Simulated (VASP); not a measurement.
# CoPdO2 (R-3m) in VASP: single point with PBE

Aim: the single point of CoPdO2 with PBE.

All numbers are computed with VASP 6.6.1; they aren't measurements. Logs are shortened: lines on timing, memory, paths and dates and some standing lists are left out, and cuts for length are marked.

## (1) The cell of the first run

The structure is trigonal, space group R-3m (No. 166). Conventional cell: a = 2.823 Å, b = 2.823 Å, c = 17.741 Å, α = 90.00°, β = 90.00°, γ = 120.00°. Pd (site symmetry -3m) has 2 O at 1.99 Å within 2.6 Å. Within 2.5 Å of Co (site symmetry -3m) lie 6 O at 1.90 Å. Within 2.6 Å of O (site symmetry 3m) lie 3 Co at 1.90 Å and 1 Pd at 1.99 Å and 3 O at 2.53 Å.

## (2) Single point, PBE

POSCAR

```
CoPdO2
1.0
    1.4114680000      2.4447330000      0.0000000000
   -1.4114680000      2.4447330000      0.0000000000
    0.0000000000     -1.6298220000      5.9137800000
Pd Co O
1 1 2
Direct
    0.0000000000      0.0000000000      0.0000000000
    0.5000000000      0.5000000000      0.5000000000
    0.1121500000      0.1121500000      0.3364500000
    0.8878500000      0.8878500000      0.6635500000
```

INCAR.step1

```
  PREC = Accurate
  ENCUT = 520
  EDIFF = 1E-6
  ISMEAR = -1
  SIGMA = 0.1
  LREAL = False
  LASPH = True
  NELM = 120
  ALGO = Normal
  ISIF = 2
  LWAVE = False
  LCHARG = True
  LMAXMIX = 4
  GGA = PE
  NBANDS = 24
  GGA_COMPAT = False
  NEDOS = 2001
  LORBIT = 11
```

KPOINTS.step1

```
Automatic mesh
0
Gamma
  10 10 10
```

INCAR.step2

```
  PREC = Accurate
  ENCUT = 520
  EDIFF = 1E-6
  ISMEAR = -5
  SIGMA = 0.1
  LREAL = False
  LASPH = True
  NELM = 120
  ALGO = Normal
  ISIF = 2
  LWAVE = False
  LCHARG = False
  LMAXMIX = 4
  GGA = PE
  LORBIT = 11
  NEDOS = 2001
  ICHARG = 11
  GGA_COMPAT = False
```

KPOINTS.step2

```
Automatic mesh
0
Gamma
  15 15 15
```

Potentials or basis: VASP PAW PBE potentials, release 64 (Pd, Co, O).

Run with:

```
$ cat potpaw_PBE.64/Pd/POTCAR potpaw_PBE.64/Co/POTCAR potpaw_PBE.64/O/POTCAR > POTCAR
$ cp INCAR.step1 INCAR
$ cp KPOINTS.step1 KPOINTS
$ mpirun -np 1 vasp_std > vasp.out
$ cp INCAR.step2 INCAR
$ cp KPOINTS.step2 KPOINTS
$ mpirun -np 1 vasp_std > vasp.out
```

OUTCAR:

```text
PREC = Accurate
   ENCUT = 520
   EDIFF = 1E-6
   ISMEAR = -5
   LREAL = False
   LASPH = True
   NELM = 120
   ISIF = 2
   GGA = PE
   LORBIT = 11
   ICHARG = 11

 ion  position               nearest neighbor table
   1  0.000  0.000  0.000-   3 1.99   4 1.99
   2  0.500  0.500  0.500-   3 1.90   4 1.90   3 1.90   3 1.90   4 1.90   4 1.90
   3  0.112  0.112  0.336-   2 1.90   2 1.90   2 1.90   1 1.99
   4  0.888  0.888  0.664-   2 1.90   2 1.90   2 1.90   1 1.99

  LATTYP: Found a trigonal (rhomboedric) cell.
 ALAT       =     6.1342575542
 COS(alpha) =     0.8941116805

  Lattice vectors:

 A1 = (   1.4114680000,   0.8149110000,   5.9137800000)
 A2 = (  -1.4114680000,   0.8149110000,   5.9137800000)
 A3 = (   0.0000000000,  -1.6298220000,   5.9137800000)

Analysis of symmetry for initial positions (statically):
=====================================================================
 Subroutine PRICEL returns:
 Original cell was already a primitive cell.

 Routine SETGRP: Setting up the symmetry group for a
 trigonal (rhombohedral) supercell.

 Subroutine GETGRP returns: Found 12 space group operations
 (whereof 12 operations were pure point group operations)
 out of a pool of 12 trial point group operations.

The static configuration has the point symmetry D_3d.

Analysis of symmetry for dynamics (positions and initial velocities):
=====================================================================
 Subroutine PRICEL returns:
 Original cell was already a primitive cell.

 Routine SETGRP: Setting up the symmetry group for a
 trigonal (rhombohedral) supercell.

 Subroutine GETGRP returns: Found 12 space group operations
 (whereof 12 operations were pure point group operations)
 out of a pool of 12 trial point group operations.

The dynamic configuration has the point symmetry D_3d.

 Subroutine INISYM returns: Found 12 space group operations
 (whereof 12 operations are pure point group operations),
 and found     1 'primitive' translations

----------------------------------------------------------------------------------------

                                     Primitive cell

  volume of cell :      40.8129

  direct lattice vectors                    reciprocal lattice vectors
     1.411468000  2.444733000  0.000000000     0.354241116  0.204521312  0.056365528
    -1.411468000  2.444733000  0.000000000    -0.354241116  0.204521312  0.056365528
[... 99 lines left out ...]
   POTIM  = 0.5000    time-step for ionic-motion
   TEBEG  =    0.0;   TEEND  =   0.0 temperature during run
   PSTRESS=    0.0 pullay stress
   NELECT =      31.0000    total number of electrons
   NUPDOWN=      -1.0000    fix difference up-down
   EMIN   =  10.00;   EMAX   =-10.00  energy-range for DOS
   EFERMI =   0.00;   METHOD = LEGACY
   ISMEAR =    -5;   SIGMA  =   0.10  broadening in eV -4-tet -1-fermi 0-gaus
   EFERMI_NEDOS =   21; number of points for ismear=-14 and -15
   IALGO  =     38    algorithm
   IMIX   =      4    mixing-type and parameters
     AMIX     =   0.40;   BMIX     =  1.00
     AMIX_MAG =   1.60;   BMIX_MAG =  1.00
  volume/ion in A,a.u.               =      10.20        68.85
  Fermi-wavevector in a.u.,A,eV,Ry     =   1.493698  2.822680 30.356424  2.231134
  Thomas-Fermi vector in A             =   2.606065
   LORBIT       =     11    0 simple, 1 ext, 2 COOP (PROOUT), +10 PAW based schemes
   GGA     = PE    functional components
   LHFCALC =     F    Hartree Fock is set to
   AEXX    =    0.0000 exact exchange contribution
   IVDW    =     0    specifies the selected vdW correction
   LEPSILON=     F    determine dielectric tensor
   LRPA    =     F    only Hartree local field effects (RPA)
 non-spin polarized calculation
 Fermi weights with tetrahedron method with Bloechl corrections
  energy-cutoff  :      520.00
  volume of cell :       40.81
 maximum number of plane-waves:      1114
 NGX is ok and might be reduce to    24

 number of electron      30.9999997 magnetization

 Free energy of the ion-electron system (eV)
  ---------------------------------------------------
  ext. energy  EPLUGINS =         0.00000000
  ---------------------------------------------------
  free energy    TOTEN  =       -25.56864277 eV

  energy without entropy =      -25.56864277  energy(sigma->0) =      -25.56864277

 E-fermi :   8.0381     XC(G=0): -12.5249

 val. band max:        8.0470133941   @ k =   0.4000   0.2000   0.1333
 cond. band min:       8.0278677013   @ k =  -0.4000  -0.0000   0.1333
 fundamental gap:     -0.0191456928
 Fermi energy:         8.0381322072

 k-point     1 :       0.0000    0.0000    0.0000
  band No.  band energies     occupation
      1     -13.0631      2.00000
      2     -11.1668      2.00000
      3      -0.6714      2.00000
      4       1.8824      2.00000
      5       1.8824      2.00000
      6       2.8220      2.00000
[... 505 lines left out ...]
      6       3.1161      2.00000
[... 11 lines left out ...]
     18       9.8918      0.00000
     19      11.5709      0.00000

 [... further k-points ...]

------------------------ aborting loop because EDIFF is reached ----------------------------------------

  FORCE on cell =-STRESS in cart. coord.  units (eV):
  Direction    XX          YY          ZZ          XY          YZ          ZX
  --------------------------------------------------------------------------------------
  -------------------------------------------------------------------------------------
  Total        1.2118562      1.2118549      1.4951605      0.0000000      0.0000000      0.0000000
  in kB       47.5733832     47.5733330     58.6949559      0.0000000      0.0000000      0.0000000
  external PRESSURE =      51.2805574 kB  Pullay stress =       0.0000000 kB

 VOLUME and BASIS-vectors are now :
 -----------------------------------------------------------------------------
  energy-cutoff  :      520.00
  volume of cell :       40.81
      direct lattice vectors                 reciprocal lattice vectors
     1.411468000  2.444733000  0.000000000     0.354241116  0.204521312  0.056365528
    -1.411468000  2.444733000  0.000000000    -0.354241116  0.204521312  0.056365528
     0.000000000 -1.629822000  5.913780000     0.000000000  0.000000000  0.169096585

 POSITION                                       TOTAL-FORCE (eV/Angst)
 -----------------------------------------------------------------------------------
      0.00000      0.00000      0.00000        -0.000000     -0.000000      0.000000
      0.00000      1.62982      2.95689         0.000000      0.000000      0.000000
      0.00000      0.00000      1.98969         0.000000     -0.000000      0.069263
      0.00000      3.25964      3.92409         0.000000      0.000000     -0.069263
 -----------------------------------------------------------------------------------
    total drift:                               -0.000000      0.000000      0.000000

  FREE ENERGIE OF THE ION-ELECTRON SYSTEM (eV)
  ---------------------------------------------------
  free  energy   TOTEN  =       -25.5686427697 eV

  energy  without entropy=      -25.5686427697  energy(sigma->0) =      -25.56864277

 total charge

# of ion       s       p       d       tot
------------------------------------------
    1        0.485   0.482   8.464   9.432
    2        0.436   0.677   7.341   8.455
    3        1.560   3.450   0.000   5.009
    4        1.560   3.450   0.000   5.009
--------------------------------------------------
tot          4.041   8.059  15.806  27.906
```

OSZICAR.step1:

```text
N       E                     dE             d eps       ncg     rms          rms(c)
DAV:   1     0.240483186796E+03    0.24048E+03   -0.14917E+04  5608   0.142E+03
DAV:   2    -0.134738328532E+02   -0.25396E+03   -0.22753E+03  6080   0.343E+02
DAV:   3    -0.306956963983E+02   -0.17222E+02   -0.16795E+02  6840   0.101E+02
DAV:   4    -0.309569060045E+02   -0.26121E+00   -0.26103E+00  6408   0.127E+01
DAV:   5    -0.309641666171E+02   -0.72606E-02   -0.72602E-02  7352   0.210E+00    0.284E+01
DAV:   6    -0.478619989418E+02   -0.16898E+02   -0.96843E+01  7200   0.132E+02    0.673E+01
DAV:   7    -0.289859530028E+02    0.18876E+02   -0.26159E+01  7928   0.818E+01    0.204E+01
DAV:   8    -0.260110968718E+02    0.29749E+01   -0.10827E+01  7816   0.796E+01    0.933E+00
DAV:   9    -0.257619616217E+02    0.24914E+00   -0.23081E+00  7336   0.142E+01    0.604E+00
DAV:  10    -0.255694260095E+02    0.19254E+00   -0.34927E-01  8568   0.963E+00    0.161E+00
DAV:  11    -0.255725419109E+02   -0.31159E-02   -0.67948E-02  5856   0.207E+00    0.646E-01
DAV:  12    -0.255731149485E+02   -0.57304E-03   -0.23111E-03  8512   0.516E-01    0.450E-01
DAV:  13    -0.255728381690E+02    0.27678E-03   -0.25509E-04  6944   0.183E-01    0.338E-01
DAV:  14    -0.255723511860E+02    0.48698E-03   -0.37652E-04  8504   0.250E-01    0.175E-01
DAV:  15    -0.255722549004E+02    0.96286E-04   -0.14504E-04  8640   0.144E-01    0.906E-02
DAV:  16    -0.255722547527E+02    0.14768E-06   -0.63166E-06  6656   0.206E-02
   1 F= -.25572255E+02 E0= -.25550508E+02  d E =-.434944E-01
```

It took 5.9 min on 1 thread of Intel Xeon 8481C, shared host; peak memory 0.41 GiB.

What came out:

```yaml
Valence_electrons_inside_the_program's_atomic_spheres: Pd 9.43; Co 8.46; O 5.01
```

Caveat: an odd number of electrons without spin polarisation forces a metal; a magnetic or distorted state may lie lower; the run has no spin polarisation; semilocal functionals often make such compounds metallic where correlation or magnetic order opens a gap, which also shifts bond lengths. Spin polarisation is off, so any magnetic state and its effect on volume and gap are missing.
